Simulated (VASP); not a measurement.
# Ti in VASP: single point with PBE

Aim: the single point of Ti with PBE.

All numbers are computed with VASP 6.6.1; they aren't measurements. Logs are shortened: lines on timing, memory, paths and dates and some standing lists are left out, and cuts for length are marked.

## (1) The cell of the first run

The cell holds a slab with vacuum, 6 atoms: a = 2.939 Å, b = 5.501 Å, c = 19.837 Å, α = 90.00°, β = 90.00°, γ = 105.49°.

## (2) Single point, PBE

File INCAR:

```
SYSTEM = Ti
PREC = Accurate ; ENCUT = 400
EDIFF = 1E-6 ; ISMEAR = 0
SIGMA = 0.1 ; LREAL = .False.
LASPH = .True. ; NELM = 120
ALGO = Normal ; ISIF = 2
LWAVE = .False. ; LCHARG = .False.
LDIPOL = .True. ; IDIPOL = 3
DIPOL = 0.5 0.5 0.500 ; GGA = PE
ISYM = 0 ; NBANDS = 45
GGA_COMPAT = .False. ; NELMDL = -8
```

File KPOINTS:

```
regular mesh
0
Gamma
  12 7 1
  0 0 0
```

File POSCAR:

```
Ti
1.0
    2.9385821062      0.0000000000      0.0000000000
   -1.4692910531      5.3012188750      0.0000000000
    0.0000000000      0.0000000000     19.8370176941
Ti
6
Direct
    0.7882387014      0.5764774029      0.3780810259
    0.0574432546      0.1148865091      0.3968377911
    0.4034660201      0.8069320402      0.4906216174
    0.6726705732      0.3453411464      0.5093783826
    0.0186933388      0.0373866775      0.6031622089
    0.2878978919      0.5757957838      0.6219189741
```

Potentials or basis: VASP PAW PBE potentials, release 64 (Ti_sv).

Command:

```bash
cat potpaw_PBE.64/Ti_sv/POTCAR > POTCAR
mpirun -np 1 vasp_std > vasp.out
```

OUTCAR:

```text
SYSTEM = Ti
   PREC = Accurate
   ENCUT = 400
   EDIFF = 1E-6
   ISMEAR = 0
   LREAL = .False.
   LASPH = .True.
   NELM = 120
   ISIF = 2
   GGA = PE
   ISYM = 0
   NELMDL = -8

 ion  position               nearest neighbor table
   1  0.788  0.576  0.378-   4 2.88   2 2.88   2 2.88   2 2.88
   2  0.057  0.115  0.397-   1 2.88   1 2.88   1 2.88   3 2.88   3 2.88
   3  0.403  0.807  0.491-   6 2.88   4 2.88   4 2.88   4 2.88   2 2.88   2 2.88
   4  0.673  0.345  0.509-   1 2.88   3 2.88   3 2.88   3 2.88   5 2.88   5 2.88
   5  0.019  0.037  0.603-   6 2.88   6 2.88   6 2.88   4 2.88   4 2.88
   6  0.288  0.576  0.622-   3 2.88   5 2.88   5 2.88   5 2.88

IMPORTANT INFORMATION: All symmetrisations will be switched off!
NOSYMM: (Re-)initialisation of all symmetry stuff for point group C_1.

----------------------------------------------------------------------------------------

                                     Primitive cell

  volume of cell :     309.0224

  direct lattice vectors                    reciprocal lattice vectors
     2.938582106  0.000000000  0.000000000     0.340300173  0.094317932  0.000000000
    -1.469291053  5.301218875  0.000000000     0.000000000  0.188635863  0.000000000
     0.000000000  0.000000000 19.837017694     0.000000000  0.000000000  0.050410803

  length of vectors
     2.938582106  5.501066966 19.837017694     0.353128985  0.188635863  0.050410803

  position of ions in fractional coordinates (direct lattice)
     0.788238701  0.576477403  0.378081026
     0.057443255  0.114886509  0.396837791
     0.403466020  0.806932040  0.490621617
     0.672670573  0.345341146  0.509378383
     0.018693339  0.037386678  0.603162209
     0.287897892  0.575795784  0.621918974

  ion indices of the primitive-cell ions
   primitive index   ion index
                 1           1
                 2           2
                 3           3
                 4           4
                 5           5
                 6           6

----------------------------------------------------------------------------------------

 KPOINTS: regular mesh

Automatic generation of k-mesh.
 Grid dimensions read from file:
 generate k-points for:   12    7    1

 Generating k-lattice:

  Cartesian coordinates                     Fractional coordinates (reciprocal lattice)
     0.028358348  0.007859828  0.000000000     0.083333333  0.000000000  0.000000000
     0.000000000  0.026947980  0.000000000     0.000000000  0.142857143  0.000000000
     0.000000000  0.000000000  0.050410803     0.000000000  0.000000000  1.000000000

  Length of vectors
     0.029427415  0.026947980  0.050410803

  Shift w.r.t. Gamma in fractional coordinates (k-lattice)
     0.000000000  0.000000000  0.000000000

 -----------------------------------------------------------------------------
|                                                                             |
|           W    W    AA    RRRRR   N    N  II  N    N   GGGG   !!!           |
|           W    W   A  A   R    R  NN   N  II  NN   N  G    G  !!!           |
|           W    W  A    A  R    R  N N  N  II  N N  N  G       !!!           |
|           W WW W  AAAAAA  RRRRR   N  N N  II  N  N N  G  GGG   !            |
|           WW  WW  A    A  R   R   N   NN  II  N   NN  G    G                |
|           W    W  A    A  R    R  N    N  II  N    N   GGGG   !!!           |
|                                                                             |
|     Your reciprocal lattice and k-lattice belong to different lattice       |
|     classes:                                                                |
|                                                                             |
|        The reciprocal lattice is base centered orthorhombic,                |
|        whereas your k-lattice is simple monoclinic.                         |
|                                                                             |
|     Results are often still useful ...                                      |
|                                                                             |
 -----------------------------------------------------------------------------

 WARNING: IBZKPT: internal override: KBLOWUP is changed to .FALSE.
      ... skipping the blow-up phase ...

 Subroutine IBZKPT returns following result:
 ===========================================

 Found     43 irreducible k-points:

 Following reciprocal coordinates:
            Coordinates               Weight
  0.000000  0.000000  0.000000      1.000000
  0.083333  0.000000  0.000000      2.000000
  0.166667  0.000000  0.000000      2.000000
  0.250000  0.000000  0.000000      2.000000
  0.333333 -0.000000  0.000000      2.000000
  0.416667  0.000000  0.000000      2.000000
[... 16 lines left out ...]
  0.250000  0.285714  0.000000      2.000000
  0.333333  0.285714  0.000000      2.000000
 [... further k-points ...]
   k-points           NKPTS =     43   k-points in BZ     NKDIM =     43   number of bands    NBANDS=     45
   number of dos      NEDOS =    301   number of ions     NIONS =      6
   total plane-waves  NPLWV = 100800
   dimension x,y,z NGX =    20 NGY =   36 NGZ =  140
   dimension x,y,z NGXF=    40 NGYF=   72 NGZF=  280
   ions per type =               6
   NGX,Y,Z   is equivalent  to a cutoff of  11.31, 10.88, 11.73 a.u.
   NGXF,Y,Z  is equivalent  to a cutoff of  22.63, 21.76, 23.47 a.u.
 SYSTEM =  Ti
   PREC   = accura    normal or accurate (medium, high low for compatibility)
   ISTART =      0    job   : 0-new  1-cont  2-samecut
   ICHARG =      2    charge: 1-file 2-atom 10-const
   ISPIN  =      1    spin polarized calculation?
   LNONCOLLINEAR =      F non collinear calculations
   LSORBIT =      F    spin-orbit coupling
   LASPH  =      T    aspherical Exc in radial PAW
   ENCUT  =  400.0 eV  29.40 Ry    5.42 a.u.   4.79  8.97 32.35*2*pi/ulx,y,z
   NELM   =    120;   NELMIN=  2; NELMDL= -8     # of ELM steps
   EDIFF  = 0.1E-05   stopping-criterion for ELM
   LREAL  =      F    real-space projection
   EDIFFG = 0.1E-04   stopping-criterion for IOM
   NSW    =      0    number of steps for IOM
   IBRION =     -1    ionic relax: 0-MD 1-quasi-New 2-CG
   NFREE  =      0    steps in history (QN), initial steepest desc. (CG)
   ISIF   =      2    stress and relaxation
   ISYM   =      0    0-nonsym 1-usesym 2-fastsym
   POTIM  = 0.5000    time-step for ionic-motion
   TEBEG  =    0.0;   TEEND  =   0.0 temperature during run
   PSTRESS=    0.0 pullay stress
   NELECT =      72.0000    total number of electrons
   NUPDOWN=      -1.0000    fix difference up-down
   EMIN   =  10.00;   EMAX   =-10.00  energy-range for DOS
   EFERMI =   0.00;   METHOD = LEGACY
   ISMEAR =     0;   SIGMA  =   0.10  broadening in eV -4-tet -1-fermi 0-gaus
   EFERMI_NEDOS =   21; number of points for ismear=-14 and -15
   IALGO  =     38    algorithm
   IMIX   =      4    mixing-type and parameters
     AMIX     =   0.40;   BMIX     =  1.00
     AMIX_MAG =   1.60;   BMIX_MAG =  1.00
  volume/ion in A,a.u.               =      51.50       347.56
  Fermi-wavevector in a.u.,A,eV,Ry     =   1.007370  1.903653 13.807115  1.014794
  Thomas-Fermi vector in A             =   2.140171
   LORBIT       =      0    0 simple, 1 ext, 2 COOP (PROOUT), +10 PAW based schemes
   GGA     = PE    functional components
   LHFCALC =     F    Hartree Fock is set to
   AEXX    =    0.0000 exact exchange contribution
   IVDW    =     0    specifies the selected vdW correction
   LEPSILON=     F    determine dielectric tensor
   LRPA    =     F    only Hartree local field effects (RPA)
 non-spin polarized calculation
 Gauss-broadening in eV      SIGMA  =   0.10
  energy-cutoff  :      400.00
  volume of cell :      309.02
 maximum number of plane-waves:      5644
   NGX =  9   NGY = 17   NGZ = 65

 dipolmoment           0.000000      0.000000     -0.000001 electrons x Angstroem

 number of electron      72.0000000 magnetization

 dipolmoment           0.000000      0.000000      0.000002 electrons x Angstroem

 Free energy of the ion-electron system (eV)
  ---------------------------------------------------
  ext. energy  EPLUGINS =         0.00000000
  ---------------------------------------------------
  free energy    TOTEN  =       -43.14430096 eV

  energy without entropy =      -43.07776650  energy(sigma->0) =      -43.11103373

 E-fermi :   0.3167     XC(G=0):  -4.9621

 val. band max:        0.3118262501   @ k =   0.3333   0.1429   0.0000
 cond. band min:       0.3172281418   @ k =   0.0833   0.0000   0.0000
 fundamental gap:      0.0054018918
 Fermi energy:         0.3167336039

 k-point     1 :       0.0000    0.0000    0.0000
  band No.  band energies     occupation
      1     -56.6599      2.00000
      2     -56.6503      2.00000
      3     -56.5521      2.00000
      4     -56.5424      2.00000
      5     -56.4651      2.00000
      6     -56.4155      2.00000
[... 37 lines left out ...]
     44       1.5852      0.00000
     45       1.6606      0.00000

 k-point     2 :       0.0833    0.0000    0.0000
  band No.  band energies     occupation
      1     -56.6562      2.00000
      2     -56.6473      2.00000
      3     -56.5499      2.00000
      4     -56.5407      2.00000
      5     -56.4629      2.00000
      6     -56.4141      2.00000
[... 37 lines left out ...]
     44       1.4652      0.00000
     45       1.5689      0.00000

 k-point     3 :       0.1667    0.0000    0.0000
  band No.  band energies     occupation
      1     -56.6462      2.00000
      2     -56.6390      2.00000
      3     -56.5437      2.00000
      4     -56.5361      2.00000
      5     -56.4568      2.00000
      6     -56.4105      2.00000
[... 37 lines left out ...]
     44       1.4298      0.00000
     45       1.5325      0.00000

 k-point     4 :       0.2500    0.0000    0.0000
  band No.  band energies     occupation
      1     -56.6327      2.00000
      2     -56.6275      2.00000
      3     -56.5354      2.00000
      4     -56.5300      2.00000
      5     -56.4477      2.00000
      6     -56.4063      2.00000
[... 901 lines left out ...]
     44       1.3891      0.00000
     45       1.4430      0.00000

 k-point    23 :       0.2500    0.2857    0.0000
  band No.  band energies     occupation
      1     -56.6246      2.00000
      2     -56.6216      2.00000
      3     -56.5431      2.00000
      4     -56.5363      2.00000
      5     -56.4363      2.00000
      6     -56.4186      2.00000
[... 37 lines left out ...]
     44       1.4320      0.00000
     45       1.4955      0.00000

 k-point    24 :       0.3333    0.2857    0.0000
  band No.  band energies     occupation
      1     -56.6140      2.00000
      2     -56.6119      2.00000
      3     -56.5319      2.00000
      4     -56.5281      2.00000
      5     -56.4238      2.00000
      6     -56.4176      2.00000
[... 37 lines left out ...]
     44       1.6308      0.00000
     45       1.6900      0.00000

 [... further k-points ...]

------------------------ aborting loop because EDIFF is reached ----------------------------------------

 vacuum level on the upper side and lower side of the slab       (xc-potential included)        -0.206        -0.206

  FORCE on cell =-STRESS in cart. coord.  units (eV):
  Direction    XX          YY          ZZ          XY          YZ          ZX
  --------------------------------------------------------------------------------------
  -------------------------------------------------------------------------------------
  Total       -5.7604966     -4.2347646     -4.0272132      0.0039711     -0.6184403     -0.0012562
  in kB      -29.8662408    -21.9558327    -20.8797481      0.0205890     -3.2064052     -0.0065129
  external PRESSURE =     -24.2339406 kB  Pullay stress =       0.0000000 kB

 VOLUME and BASIS-vectors are now :
 -----------------------------------------------------------------------------
  energy-cutoff  :      400.00
  volume of cell :      309.02
      direct lattice vectors                 reciprocal lattice vectors
     2.938582106  0.000000000  0.000000000     0.340300173  0.094317932  0.000000000
    -1.469291053  5.301218875  0.000000000     0.000000000  0.188635863  0.000000000
     0.000000000  0.000000000 19.837017694     0.000000000  0.000000000  0.050410803

 POSITION                                       TOTAL-FORCE (eV/Angst)
 -----------------------------------------------------------------------------------
      1.46929      3.05603      7.50000         0.001164     -0.070001      0.485929
      0.00000      0.60904      7.87208        -0.000575      0.248265      0.283520
     -0.00000      4.27772      9.73247         0.000436     -0.160385     -0.064336
      1.46929      1.83073     10.10455        -0.000379      0.160537      0.064306
      0.00000      0.19819     11.96494         0.000643     -0.248276     -0.283506
      0.00000      3.05242     12.33702        -0.001288      0.069861     -0.485914
 -----------------------------------------------------------------------------------
    total drift:                               -0.000235     -0.000061      0.000159

  FREE ENERGIE OF THE ION-ELECTRON SYSTEM (eV)
  ---------------------------------------------------
  free  energy   TOTEN  =       -43.1443009621 eV

  energy  without entropy=      -43.0777664975  energy(sigma->0) =      -43.11103373

 vacuum level on the upper side and lower side of the slab         4.129         4.129
```

Wall time 26 min (1 thread of Oxide Virtual Turin-like, shared host); peak memory 0.44 GiB.

Results:

```yaml
Free_energy: -43.1443 eV
Largest_force: 0.491 eV/Å
Band_gap_on_the_k_mesh: zero (bands 36 and 37 overlap by 0.17 eV)
```

Forces on the atoms (eV/Å):
```
Ti   0.001 -0.070  0.486
Ti  -0.001  0.248  0.284
Ti   0.000 -0.160 -0.064
Ti   0.000  0.161  0.064
Ti   0.001 -0.248 -0.284
Ti  -0.001  0.070 -0.486
```

Levels at points of the mesh, in eV from the Fermi level:
```tsv
k point	band 34	band 35	band 36	band 37	band 38	band 39
(0.00, 0.00, 0.00)	-0.15	-0.02	0.10	0.13	0.38	0.61
(0.50, 0.00, 0.00)	-0.66	-0.30	-0.16	0.04	0.38	0.54
```
